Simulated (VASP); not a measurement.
Wanted: the native input for a VASP 6.6.1 run.

- Task: single point
- Functional: PBE
- Potentials or basis: VASP PAW PBE potentials, release 64 (H, C, B)
- Cutoff: 520 eV
- k mesh: 3 × 3 × 1
- Occupations: gaussian, width 0.05 eV
- Spin: no spin polarisation
- Dipole correction: no
- Further INCAR settings: LREAL = Auto; ALGO = Normal; EDIFF = 1e-06; NBANDS = 55

The structure of BH7C16 lies in POSCAR:

```
BH7C16
1.0
    5.0487420000      0.0000000000      0.0000000000
    2.5243710000      4.3723390000      0.0000000000
    0.0000000000      0.0000000000     16.6764260000
H C B
7 16 1
Direct
    0.1666667848      0.1666666285      0.0599648870
    0.6666667848      0.1666666285      0.0599648870
    0.1666666285      0.6666667429      0.0599648870
    0.6666666285      0.6666667429      0.0599648870
    1.2510552139      0.0225885962      0.3442821621
    0.3934243418      0.7083883477      0.4297761403
    0.8063028107      0.5858715438      0.3766229647
    0.1666667848      0.1666666285      0.1259262626
    0.6666667848      0.1666666285      0.1259262626
    0.1666666285      0.6666667429      0.1259262626
    0.6666666285      0.6666667429      0.1259262626
   -0.1666666285      0.3333332571      0.1568252694
    0.3333333715      0.3333332571      0.1568252694
   -0.1666667848      0.8333333715      0.1568252694
    0.3333332152      0.8333333715      0.1568252694
   -0.1681048558      0.3386503197      0.2506025572
    0.3328119659      0.3374001879      0.2575757539
   -0.1681956541      0.8407989408      0.2609240133
    0.3290486258      0.8352783259      0.2453007617
    0.0073509211      0.0065585034      0.2791432649
    0.4872577101     -0.0057065566      0.2839940644
   -0.0024003359      0.5070857955      0.2716805148
    0.5002364068      0.5141888586      0.2832677098
    0.5362676450      0.6512109422      0.3685156520
```

One way to write it, as run:

INCAR

```
PREC = Accurate ; ENCUT = 520
EDIFF = 1E-6 ; ISMEAR = 0
SIGMA = 0.05 ; LREAL = Auto
LASPH = T ; NELM = 60
ALGO = Normal ; ISIF = 2
LWAVE = F ; LCHARG = F
GGA = PE ; NBANDS = 55
```

KPOINTS

```
regular mesh
0
Gamma
  3 3 1
```

Potentials or basis: VASP PAW PBE potentials, release 64 (H, C, B).

Command:

```console
$ cat potpaw_PBE.64/H/POTCAR potpaw_PBE.64/C/POTCAR potpaw_PBE.64/B/POTCAR > POTCAR
$ mpirun -np 1 vasp_std > vasp.out
```

It gave:

- Largest force: 2.364 eV/Å
- Band gap on the k mesh: 0.68 eV (least direct gap 0.82 eV)

Caveat: the k points lie up to 0.48 Å⁻¹ apart; there is no dipole correction, which matters where the two faces differ.

It took 9.2 min on 1 thread of Intel Xeon 8259CL, on a shared host, peak memory 0.47 GiB.
